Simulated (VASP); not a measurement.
# Te2Pt in VASP: further runs

Runs on Te2Pt. Level: PBE+D3(BJ). Tasks: single point.

Everything below comes from runs of VASP 6.6.1. Logs are shortened: lines on timing, memory, paths and dates and some standing lists are left out, and cuts for length are marked.

### Step 1. The cell of the first run

The cell holds a slab with vacuum, 3 atoms: a = 3.814 Å, b = 3.814 Å, c = 32.000 Å, α = 90.00°, β = 90.00°, γ = 120.00°.

### Step 2. Single point, PBE+D3(BJ)

INCAR reads:

```
PREC = Accurate ; ENCUT = 400
EDIFF = 1E-6 ; ISMEAR = 0
SIGMA = 0.02 ; LREAL = False
LASPH = True ; NELM = 120
ALGO = Normal ; ISIF = 2
LWAVE = False ; LCHARG = True
LDIPOL = True ; IDIPOL = 3
DIPOL = 0.5 0.5 0.500 ; GGA = PE
IVDW = 12 ; LELF = True
LVHAR = True ; LVACPOTAV = True
NBANDS = 18 ; GGA_COMPAT = False
NELMDL = -8
```

KPOINTS reads:

```
regular mesh
0
Gamma
  9 9 1
```

POSCAR reads:

```
Te2Pt
1.0
    3.8140000000      0.0000000000      0.0000000000
   -1.9070000000      3.3030208900      0.0000000000
    0.0000000000      0.0000000000     32.0000000000
Pt Te
1 2
Direct
    0.0000000000      0.0000000000      0.5000000000
    0.3333333333      0.6666666667      0.5428750000
    0.6666666667      0.3333333333      0.4571250000
```

Potentials or basis: VASP PAW PBE potentials, release 64 (Pt, Te).

Run with:

```console
$ cat potpaw_PBE.64/Pt/POTCAR potpaw_PBE.64/Te/POTCAR > POTCAR
$ mpirun -np 1 vasp_std > vasp.out
```

OUTCAR:

```text
PREC = Accurate
   ENCUT = 400
   EDIFF = 1E-6
   ISMEAR = 0
   LREAL = False
   LASPH = True
   NELM = 120
   ISIF = 2
   GGA = PE
   IVDW = 12
   NELMDL = -8
 IVDW          = 12

 ion  position               nearest neighbor table
   1  0.000  0.000  0.500-   2 2.59   3 2.59   2 2.59   3 2.59   3 2.59   2 2.59
   2  0.333  0.667  0.543-   1 2.59   1 2.59   1 2.59   3 3.52   3 3.52   3 3.52
   3  0.667  0.333  0.457-   1 2.59   1 2.59   1 2.59   2 3.52   2 3.52   2 3.52

  LATTYP: Found a hexagonal cell.
 ALAT       =     3.8140000000
 C/A-ratio  =     8.3901415836

  Lattice vectors:

 A1 = (   3.8140000000,   0.0000000000,   0.0000000000)
 A2 = (  -1.9070000000,   3.3030208900,   0.0000000000)
 A3 = (   0.0000000000,   0.0000000000,  32.0000000000)

Analysis of symmetry for initial positions (statically):
=====================================================================
 Subroutine PRICEL returns:
 Original cell was already a primitive cell.

 Routine SETGRP: Setting up the symmetry group for a
 hexagonal supercell.

 Subroutine GETGRP returns: Found 12 space group operations
 (whereof 12 operations were pure point group operations)
 out of a pool of 24 trial point group operations.

The static configuration has the point symmetry D_3d.

Analysis of symmetry for dynamics (positions and initial velocities):
=====================================================================
 Subroutine PRICEL returns:
 Original cell was already a primitive cell.

 Routine SETGRP: Setting up the symmetry group for a
 hexagonal supercell.

 Subroutine GETGRP returns: Found 12 space group operations
 (whereof 12 operations were pure point group operations)
 out of a pool of 24 trial point group operations.

The dynamic configuration has the point symmetry D_3d.

 Subroutine INISYM returns: Found 12 space group operations
 (whereof 12 operations are pure point group operations),
 and found     1 'primitive' translations

----------------------------------------------------------------------------------------

                                     Primitive cell

  volume of cell :     403.1271

  direct lattice vectors                    reciprocal lattice vectors
     3.814000000  0.000000000  0.000000000     0.262191924  0.151376578  0.000000000
    -1.907000000  3.303020890  0.000000000     0.000000000  0.302753156  0.000000000
     0.000000000  0.000000000 32.000000000     0.000000000  0.000000000  0.031250000

  length of vectors
     3.814000000  3.814000000 32.000000000     0.302753156  0.302753156  0.031250000

[... 76 lines left out ...]
   ISYM   =      2    0-nonsym 1-usesym 2-fastsym
   POTIM  = 0.5000    time-step for ionic-motion
   TEBEG  =    0.0;   TEEND  =   0.0 temperature during run
   PSTRESS=    0.0 pullay stress
   NELECT =      22.0000    total number of electrons
   NUPDOWN=      -1.0000    fix difference up-down
   EMIN   =  10.00;   EMAX   =-10.00  energy-range for DOS
   EFERMI =   0.00;   METHOD = LEGACY
   ISMEAR =     0;   SIGMA  =   0.02  broadening in eV -4-tet -1-fermi 0-gaus
   EFERMI_NEDOS =   21; number of points for ismear=-14 and -15
   IALGO  =     38    algorithm
   IMIX   =      4    mixing-type and parameters
     AMIX     =   0.40;   BMIX     =  1.00
     AMIX_MAG =   1.60;   BMIX_MAG =  1.00
  volume/ion in A,a.u.               =     134.38       906.81
  Fermi-wavevector in a.u.,A,eV,Ry     =   0.620967  1.173457  5.246404  0.385600
  Thomas-Fermi vector in A             =   1.680305
   LORBIT       =      0    0 simple, 1 ext, 2 COOP (PROOUT), +10 PAW based schemes
   GGA     = PE    functional components
   LHFCALC =     F    Hartree Fock is set to
   AEXX    =    0.0000 exact exchange contribution
   IVDW    =    12    specifies the selected vdW correction
   LEPSILON=     F    determine dielectric tensor
   LRPA    =     F    only Hartree local field effects (RPA)
 non-spin polarized calculation
 Gauss-broadening in eV      SIGMA  =   0.02
  energy-cutoff  :      400.00
  volume of cell :      403.13
 maximum number of plane-waves:      7342
 NGX is ok and might be reduce to    28
   NGX = 13   NGY = 13   NGZ =105

 dipolmoment           0.000000      0.000000      0.000000 electrons x Angstroem

 number of electron      21.9999999 magnetization

 dipolmoment           0.000000      0.000000     -0.000000 electrons x Angstroem

 Free energy of the ion-electron system (eV)
  ---------------------------------------------------
  ext. energy  EPLUGINS =         0.00000000
  ---------------------------------------------------
  free energy    TOTEN  =       -13.06900065 eV

  energy without entropy =      -13.06900065  energy(sigma->0) =      -13.06900065

 E-fermi :  -1.9655     XC(G=0):  -2.3270

 val. band max:       -2.0705765949   @ k =   0.0000   0.0000   0.0000
 cond. band min:      -1.5746613866   @ k =   0.2222   0.2222   0.0000
 fundamental gap:      0.4959152083
 Fermi energy:        -1.9655131207

 k-point     1 :       0.0000    0.0000    0.0000
  band No.  band energies     occupation
      1     -16.0613      2.00000
      2     -13.6400      2.00000
      3      -8.1822      2.00000
      4      -8.0971      2.00000
      5      -8.0971      2.00000
      6      -6.2331      2.00000
[... 229 lines left out ...]
      5      -8.0983      2.00000
      6      -6.4290      2.00000
[... 10 lines left out ...]
     17       4.9558      0.00000
     18       5.7209      0.00000

------------------------ aborting loop because EDIFF is reached ----------------------------------------

 Edisp (eV)   -1.13427

 E8    (eV) :    -0.5533

  FORCE on cell =-STRESS in cart. coord.  units (eV):
  Direction    XX          YY          ZZ          XY          YZ          ZX
  --------------------------------------------------------------------------------------
  -------------------------------------------------------------------------------------
  Total       6.67055     6.67055     4.43338     0.00000     0.00000     0.00000
  in kB      26.51126    26.51126    17.61992     0.00000     0.00000     0.00000
  external pressure =       23.55 kB  Pullay stress =        0.00 kB

 VOLUME and BASIS-vectors are now :
 -----------------------------------------------------------------------------
  energy-cutoff  :      400.00
  volume of cell :      403.13
      direct lattice vectors                 reciprocal lattice vectors
     3.814000000  0.000000000  0.000000000     0.262191924  0.151376578  0.000000000
    -1.907000000  3.303020890  0.000000000     0.000000000  0.302753156  0.000000000
     0.000000000  0.000000000 32.000000000     0.000000000  0.000000000  0.031250000

 POSITION                                       TOTAL-FORCE (eV/Angst)
 -----------------------------------------------------------------------------------
      0.00000      0.00000     16.00000        -0.000000      0.000000      0.000000
     -0.00000      2.20201     17.37200         0.000000      0.000000      1.623096
      1.90700      1.10101     14.62800        -0.000000     -0.000000     -1.623096
 -----------------------------------------------------------------------------------
    total drift:                               -0.000000      0.000000      0.000000

  FREE ENERGIE OF THE ION-ELECTRON SYSTEM (eV)
  ---------------------------------------------------
  free  energy   TOTEN  =       -14.2032691378 eV

  energy  without entropy=      -14.2032691378  energy(sigma->0) =      -14.20326914

 vacuum level on the upper side and lower side of the slab         2.377         2.377
```

stdout:

```text
POSCAR found type information on POSCAR PtTe
 POSCAR found :  2 types and       3 ions
 scaLAPACK will be used
 LDA part: xc-table for (Slater+PW92), standard interpolation
 POSCAR, INCAR and KPOINTS ok, starting setup
 FFT: planning ... GRIDC
 FFT: planning ... GRID_SOFT
 FFT: planning ... GRID
 WAVECAR not read
 entering main loop
 -----------------------------------------------------------------------------
|                                                                             |
|           W    W    AA    RRRRR   N    N  II  N    N   GGGG   !!!           |
|           W    W   A  A   R    R  NN   N  II  NN   N  G    G  !!!           |
|           W    W  A    A  R    R  N N  N  II  N N  N  G       !!!           |
|           W WW W  AAAAAA  RRRRR   N  N N  II  N  N N  G  GGG   !            |
|           WW  WW  A    A  R   R   N   NN  II  N   NN  G    G                |
|           W    W  A    A  R    R  N    N  II  N    N   GGGG   !!!           |
|                                                                             |
|     Did not find any points to average over, which means that no vacuum     |
|     field-free region was found. Please increase the size of  your cell     |
|     in the dimension of the dipole correction to obtain accurate            |
|     workfunction values.                                                    |
|                                                                             |
 -----------------------------------------------------------------------------
```

Run time: 4.6 min. Hardware: 1 thread of Intel Xeon 8481C, shared host; peak memory 0.43 GiB.

What came out:

- Free energy: -14.2033 eV
- Largest force: 1.623 eV/Å
- Band gap on the k mesh: 0.50 eV (least direct gap 1.35 eV)
- Dispersion energy per atom: -0.378 eV

Forces on the atoms (eV/Å):
```
Pt   0.000  0.000  0.000
Te   0.000  0.000  1.623
Te   0.000  0.000 -1.623
```

Levels at points of the mesh, in eV from the valence-band top:
```csv
k point,band 7,band 8,band 9,band 10,band 11,band 12,band 13,band 14,band 15,band 16
"(0.00, 0.00, 0.00)",-4.16,-2.40,-1.13,0.00,0.00,2.68,2.68,3.67,3.71,4.35
```

Caveat: spin-orbit coupling is left out, which moves the levels of the heavy elements.

### Step 3. Single point, PBE+D3(BJ)

This run uses another cell than the first one.

INCAR reads:

```
SYSTEM = Te2Pt
PREC = Accurate
ENCUT = 400
EDIFF = 1E-6
ISMEAR = 0
SIGMA = 0.02
LREAL = .FALSE.
LASPH = .TRUE.
NELM = 120
ALGO = Normal
ISIF = 2
LWAVE = .FALSE.
LCHARG = .FALSE.
LDIPOL = .TRUE.
IDIPOL = 3
DIPOL = 0.5 0.5 0.500
GGA = PE
IVDW = 12
NBANDS = 18
GGA_COMPAT = .FALSE.
NELMDL = -8
```

KPOINTS reads:

```
regular mesh
0
G
  9 9 1
  0 0 0
```

POSCAR reads:

```
Te2Pt
1.0
    4.1320000000      0.0000000000      0.0000000000
   -2.0660000000      3.5784169684      0.0000000000
    0.0000000000      0.0000000000     32.0000000000
Pt Te
1 2
Direct
    0.0000000000      0.0000000000      0.5000000000
    0.3333333333      0.6666666667      0.5462968750
    0.6666666667      0.3333333333      0.4537031250
```

Potentials or basis: VASP PAW PBE potentials, release 64 (Pt, Te).

Run with:

```console
$ cat potpaw_PBE.64/Pt/POTCAR potpaw_PBE.64/Te/POTCAR > POTCAR
$ mpirun -np 1 vasp_std > vasp.out
```

Run time: 3.6 min. Hardware: 1 thread of Intel Xeon 8481C, shared host; peak memory 0.45 GiB.

The run converged. Its results:

```yaml
Free_energy: -14.1791 eV
Largest_force: 1.352 eV/Å
Band_gap_on_the_k_mesh: 0.62 eV (least direct gap 1.03 eV)
Dispersion_energy_per_atom: -0.314 eV
```

Forces on the atoms (eV/Å):
```
Pt   0.000  0.000  0.000
Te   0.000  0.000 -1.352
Te   0.000  0.000  1.352
```

Levels at points of the mesh, in eV from the valence-band top:
```
           k point  band 9  band 10  band 11  band 12  band 13  band 14
(0.00, 0.00, 0.00)   -0.65     0.00     0.00     1.96     1.96     3.55
```

Caveat: spin-orbit coupling is left out, which moves the levels of the heavy elements.
